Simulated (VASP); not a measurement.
# SiC (F-43m) in VASP: a series of runs

SiC is run at these levels: r2SCAN; tasks: single point.

Program: VASP 6.6.1. These are calculated values, not measurements. Logs are shortened: lines on timing, memory, paths and dates and some standing lists are left out, and cuts for length are marked.

## 1. The cell of the first run

The structure is cubic, space group F-43m (No. 216). Conventional cell: a = 3.931 Å, b = 3.931 Å, c = 3.931 Å, α = 90.00°, β = 90.00°, γ = 90.00°. Within 2.3 Å of Si (site symmetry -43m) lie 4 C at 1.70 Å. C (site symmetry -43m) has 4 Si at 1.70 Å within 2.3 Å.

## 2. Single point, r2SCAN

Input file POSCAR:

```
SiC
1.0
    0.0000000000      1.9653808205      1.9653808205
    1.9653808205      0.0000000000      1.9653808205
    1.9653808205      1.9653808205      0.0000000000
Si C
1 1
Direct
    0.0000000000      0.0000000000      0.0000000000
    0.2500000000      0.2500000000      0.2500000000
```

Input file INCAR.step1:

```
SYSTEM = SiC
  PREC = Accurate
  ENCUT = 660
  ISMEAR = 0
  SIGMA = 0.02
  LREAL = .False.
  LASPH = .True.
  NELM = 120
  NBANDS = 11
  GGA = PE
  ALGO = Normal
  EDIFF = 1E-5
  LWAVE = .True.
  LCHARG = .False.
  GGA_COMPAT = .False.
```

Input file INCAR.step2:

```
SYSTEM = SiC
  PREC = Accurate
  ENCUT = 660
  EDIFF = 1E-6
  ISMEAR = 0
  SIGMA = 0.02
  LREAL = .False.
  LASPH = .True.
  NELM = 120
  ALGO = Normal
  ISIF = 2
  LWAVE = .False.
  LCHARG = .True.
  METAGGA = R2SCAN
  LMIXTAU = .True.
  LELF = .True.
  LVHAR = .True.
  NBANDS = 11
  ISTART = 1
  GGA_COMPAT = .False.
```

Input file KPOINTS:

```
Automatic mesh
0
Gamma
  12 12 12
  0 0 0
```

Potentials or basis: VASP PAW PBE potentials, release 64 (Si, C).

Command:

```sh
$ cat potpaw_PBE.64/Si/POTCAR potpaw_PBE.64/C/POTCAR > POTCAR
$ cp INCAR.step1 INCAR
$ mpirun -np 1 vasp_std > vasp.out
$ cp INCAR.step2 INCAR
$ mpirun -np 1 vasp_std > vasp.out
```

OUTCAR:

```text
SYSTEM = SiC
   PREC = Accurate
   ENCUT = 660
   EDIFF = 1E-6
   ISMEAR = 0
   LREAL = .False.
   LASPH = .True.
   NELM = 120
   ISIF = 2
   METAGGA = R2SCAN
   ISTART = 1

 ion  position               nearest neighbor table
   1  0.000  0.000  0.000-   2 1.70   2 1.70   2 1.70   2 1.70
   2  0.250  0.250  0.250-   1 1.70   1 1.70   1 1.70   1 1.70

  LATTYP: Found a face centered cubic cell.
 ALAT       =     3.9307616410

  Lattice vectors:

 A1 = (   0.0000000000,   1.9653808205,   1.9653808205)
 A2 = (   1.9653808205,   0.0000000000,   1.9653808205)
 A3 = (   1.9653808205,   1.9653808205,   0.0000000000)

Analysis of symmetry for initial positions (statically):
=====================================================================
 Subroutine PRICEL returns:
 Original cell was already a primitive cell.

 Routine SETGRP: Setting up the symmetry group for a
 face centered cubic supercell.

 Subroutine GETGRP returns: Found 24 space group operations
 (whereof 24 operations were pure point group operations)
 out of a pool of 48 trial point group operations.

The static configuration has the point symmetry T_d .

Analysis of symmetry for dynamics (positions and initial velocities):
=====================================================================
 Subroutine PRICEL returns:
 Original cell was already a primitive cell.

 Routine SETGRP: Setting up the symmetry group for a
 face centered cubic supercell.

 Subroutine GETGRP returns: Found 24 space group operations
 (whereof 24 operations were pure point group operations)
 out of a pool of 48 trial point group operations.

The dynamic configuration has the point symmetry T_d .

 Subroutine INISYM returns: Found 24 space group operations
 (whereof 24 operations are pure point group operations),
 and found     1 'primitive' translations

----------------------------------------------------------------------------------------

                                     Primitive cell

  volume of cell :      15.1834

  direct lattice vectors                    reciprocal lattice vectors
     0.000000000  1.965380821  1.965380821    -0.254403622  0.254403622  0.254403622
     1.965380821  0.000000000  1.965380821     0.254403622 -0.254403622  0.254403622
     1.965380821  1.965380821  0.000000000     0.254403622  0.254403622 -0.254403622

  length of vectors
     2.779468212  2.779468212  2.779468212     0.440640000  0.440640000  0.440640000

  position of ions in fractional coordinates (direct lattice)
     0.000000000  0.000000000  0.000000000
     0.250000000  0.250000000  0.250000000

  ion indices of the primitive-cell ions
   primitive index   ion index
                 1           1
                 2           2

----------------------------------------------------------------------------------------

 KPOINTS: Automatic mesh

Automatic generation of k-mesh.
 Grid dimensions read from file:
 generate k-points for:   12   12   12

 Generating k-lattice:

  Cartesian coordinates                     Fractional coordinates (reciprocal lattice)
    -0.021200302  0.021200302  0.021200302     0.083333333  0.000000000  0.000000000
     0.021200302 -0.021200302  0.021200302     0.000000000  0.083333333  0.000000000
     0.021200302  0.021200302 -0.021200302     0.000000000  0.000000000  0.083333333

  Length of vectors
     0.036720000  0.036720000  0.036720000

  Shift w.r.t. Gamma in fractional coordinates (k-lattice)
     0.000000000  0.000000000  0.000000000

 Subroutine IBZKPT returns following result:
 ===========================================

 Found     72 irreducible k-points:

 Following reciprocal coordinates:
            Coordinates               Weight
  0.000000  0.000000  0.000000      1.000000
  0.083333  0.000000  0.000000      8.000000
  0.166667  0.000000  0.000000      8.000000
  0.250000  0.000000  0.000000      8.000000
  0.333333  0.000000  0.000000      8.000000
  0.416667  0.000000  0.000000      8.000000
[... 16 lines left out ...]
  0.500000  0.166667  0.000000     24.000000
 -0.416667  0.166667  0.000000     24.000000
 [... further k-points ...]
   k-points           NKPTS =     72   k-points in BZ     NKDIM =     72   number of bands    NBANDS=     11
   number of dos      NEDOS =    301   number of ions     NIONS =      2
   total plane-waves  NPLWV =  13824
   dimension x,y,z NGX =    24 NGY =   24 NGZ =   24
   dimension x,y,z NGXF=    48 NGYF=   48 NGZF=   48
   ions per type =               1   1
   NGX,Y,Z   is equivalent  to a cutoff of  14.35, 14.35, 14.35 a.u.
   NGXF,Y,Z  is equivalent  to a cutoff of  28.71, 28.71, 28.71 a.u.
 SYSTEM =  SiC
   PREC   = accura    normal or accurate (medium, high low for compatibility)
   ISTART =      1    job   : 0-new  1-cont  2-samecut
   ICHARG =      0    charge: 1-file 2-atom 10-const
   ISPIN  =      1    spin polarized calculation?
   LNONCOLLINEAR =      F non collinear calculations
   LSORBIT =      F    spin-orbit coupling
   LASPH  =      T    aspherical Exc in radial PAW
   ENCUT  =  660.0 eV  48.51 Ry    6.96 a.u.   5.82  5.82  5.82*2*pi/ulx,y,z
   NELM   =    120;   NELMIN=  2; NELMDL=  0     # of ELM steps
   EDIFF  = 0.1E-05   stopping-criterion for ELM
   LREAL  =      F    real-space projection
   EDIFFG = 0.1E-04   stopping-criterion for IOM
   NSW    =      0    number of steps for IOM
   IBRION =     -1    ionic relax: 0-MD 1-quasi-New 2-CG
   NFREE  =      0    steps in history (QN), initial steepest desc. (CG)
   ISIF   =      2    stress and relaxation
   ISYM   =      2    0-nonsym 1-usesym 2-fastsym
   POTIM  = 0.5000    time-step for ionic-motion
   TEBEG  =    0.0;   TEEND  =   0.0 temperature during run
   PSTRESS=    0.0 pullay stress
   NELECT =       8.0000    total number of electrons
   NUPDOWN=      -1.0000    fix difference up-down
   EMIN   =  10.00;   EMAX   =-10.00  energy-range for DOS
   EFERMI =   0.00;   METHOD = LEGACY
   ISMEAR =     0;   SIGMA  =   0.02  broadening in eV -4-tet -1-fermi 0-gaus
   EFERMI_NEDOS =   21; number of points for ismear=-14 and -15
   IALGO  =     38    algorithm
   IMIX   =      4    mixing-type and parameters
     AMIX     =   0.40;   BMIX     =  1.00
     AMIX_MAG =   1.60;   BMIX_MAG =  1.00
  volume/ion in A,a.u.               =       7.59        51.23
  Fermi-wavevector in a.u.,A,eV,Ry     =   1.322254  2.498697 23.787811  1.748355
  Thomas-Fermi vector in A             =   2.451948
   LORBIT       =      0    0 simple, 1 ext, 2 COOP (PROOUT), +10 PAW based schemes
   METAGGA = R2SCAN    functional components
   LHFCALC =     F    Hartree Fock is set to
   AEXX    =    0.0000 exact exchange contribution
   IVDW    =     0    specifies the selected vdW correction
   LEPSILON=     F    determine dielectric tensor
   LRPA    =     F    only Hartree local field effects (RPA)
 non-spin polarized calculation
 Gauss-broadening in eV      SIGMA  =   0.02
  energy-cutoff  :      660.00
  volume of cell :       15.18
 maximum number of plane-waves:       604
   NGX = 11   NGY = 11   NGZ = 11

 number of electron       8.0000000 magnetization

 Free energy of the ion-electron system (eV)
  ---------------------------------------------------
  ext. energy  EPLUGINS =         0.00000000
  ---------------------------------------------------
  free energy    TOTEN  =       -17.66644245 eV

  energy without entropy =      -17.66644245  energy(sigma->0) =      -17.66644245

 E-fermi :  11.9553     XC(G=0): -13.3825

 val. band max:       11.8197667707   @ k =   0.0000   0.0000   0.0000
 cond. band min:      13.2864428281   @ k =   0.5000   0.5000   0.0000
 fundamental gap:      1.4666760574
 Fermi energy:        11.9553025062

 k-point     1 :       0.0000    0.0000    0.0000
  band No.  band energies     occupation
      1      -7.0238      2.00000
      2      11.8198      2.00000
      3      11.8198      2.00000
      4      11.8198      2.00000
      5      22.3734      0.00000
      6      22.3735      0.00000
      7      22.3735      0.00000
      8      22.6985      0.00000
      9      29.1599      0.00000
     10      29.1599      0.00000
     11      33.1600      0.00000

 k-point     2 :       0.0833    0.0000    0.0000
  band No.  band energies     occupation
      1      -6.8459      2.00000
      2      11.0249      2.00000
      3      11.7202      2.00000
      4      11.7202      2.00000
      5      22.1531      0.00000
      6      22.6003      0.00000
      7      22.6003      0.00000
      8      23.3276      0.00000
      9      28.2006      0.00000
     10      28.2006      0.00000
     11      32.4059      0.00000

 k-point     3 :       0.1667    0.0000    0.0000
  band No.  band energies     occupation
      1      -6.3161      2.00000
      2       9.1075      2.00000
      3      11.4714      2.00000
      4      11.4714      2.00000
      5      21.8218      0.00000
      6      22.9335      0.00000
      7      22.9335      0.00000
      8      24.4186      0.00000
      9      27.2390      0.00000
     10      27.2390      0.00000
     11      31.6010      0.00000

 k-point     4 :       0.2500    0.0000    0.0000
  band No.  band energies     occupation
      1      -5.4493      2.00000
      2       6.7505      2.00000
      3      11.1753      2.00000
      4      11.1753      2.00000
      5      21.4899      0.00000
      6      22.5952      0.00000
      7      22.5952      0.00000
      8      25.1126      0.00000
      9      27.8155      0.00000
     10      27.8155      0.00000
     11      31.5841      0.00000
[... 239 lines left out ...]
 k-point    22 :       0.4167    0.1667    0.0000
  band No.  band energies     occupation
      1      -3.2596      2.00000
      2       4.0691      2.00000
      3       9.2631      2.00000
      4       9.6426      2.00000
      5      18.0958      0.00000
      6      22.7333      0.00000
      7      24.0366      0.00000
      8      25.6339      0.00000
      9      29.4918      0.00000
     10      33.7878      0.00000
     11      35.2586      0.00000

 k-point    23 :       0.5000    0.1667    0.0000
  band No.  band energies     occupation
      1      -1.9898      2.00000
      2       2.2483      2.00000
      3       8.6800      2.00000
      4       9.7703      2.00000
      5      18.1203      0.00000
      6      23.0671      0.00000
      7      23.2908      0.00000
      8      26.8368      0.00000
      9      29.9347      0.00000
     10      33.9948      0.00000
     11      35.8125      0.00000

 k-point    24 :      -0.4167    0.1667    0.0000
  band No.  band energies     occupation
      1      -1.6997      2.00000
      2       1.8824      2.00000
      3       8.2556      2.00000
      4      10.0939      2.00000
      5      18.5410      0.00000
      6      22.8091      0.00000
      7      23.1086      0.00000
      8      27.3876      0.00000
      9      31.1721      0.00000
     10      31.3976      0.00000
     11      35.5297      0.00000

 [... further k-points ...]

------------------------ aborting loop because EDIFF is reached ----------------------------------------

  FORCE on cell =-STRESS in cart. coord.  units (eV):
  Direction    XX          YY          ZZ          XY          YZ          ZX
  --------------------------------------------------------------------------------------
  -------------------------------------------------------------------------------------
  Total       11.7562240     11.7562240     11.7562240      0.0000000     -0.0000000      0.0000000
  in kB     1240.5329380   1240.5329380   1240.5329380      0.0000000     -0.0000000      0.0000000
  external PRESSURE =    1240.5329380 kB  Pullay stress =       0.0000000 kB

 VOLUME and BASIS-vectors are now :
 -----------------------------------------------------------------------------
  energy-cutoff  :      660.00
  volume of cell :       15.18
      direct lattice vectors                 reciprocal lattice vectors
     0.000000000  1.965380821  1.965380821    -0.254403622  0.254403622  0.254403622
     1.965380821  0.000000000  1.965380821     0.254403622 -0.254403622  0.254403622
     1.965380821  1.965380821  0.000000000     0.254403622  0.254403622 -0.254403622

 POSITION                                       TOTAL-FORCE (eV/Angst)
 -----------------------------------------------------------------------------------
      0.00000      0.00000      0.00000        -0.000000     -0.000000     -0.000000
      0.98269      0.98269      0.98269         0.000000      0.000000      0.000000
 -----------------------------------------------------------------------------------
    total drift:                               -0.000000     -0.000000     -0.000000

  FREE ENERGIE OF THE ION-ELECTRON SYSTEM (eV)
  ---------------------------------------------------
  free  energy   TOTEN  =       -17.6664424473 eV

  energy  without entropy=      -17.6664424473  energy(sigma->0) =      -17.66644245
```

Run time: 50 s. Hardware: 1 thread of Intel Xeon 8481C, shared host; peak memory 0.15 GiB.

What came out:

* Free energy: -17.6664 eV
* Pressure: 124.1 GPa
* Band gap on the k mesh: 1.47 eV (least direct gap 5.38 eV)

Caveat: the cell stands under pressure; the PAW data sets were made with another functional, which shifts forces and pressure a little. r2SCAN opens gaps a little over a GGA but as a rule still falls short of measured ones.

[end of part 1 of 2]
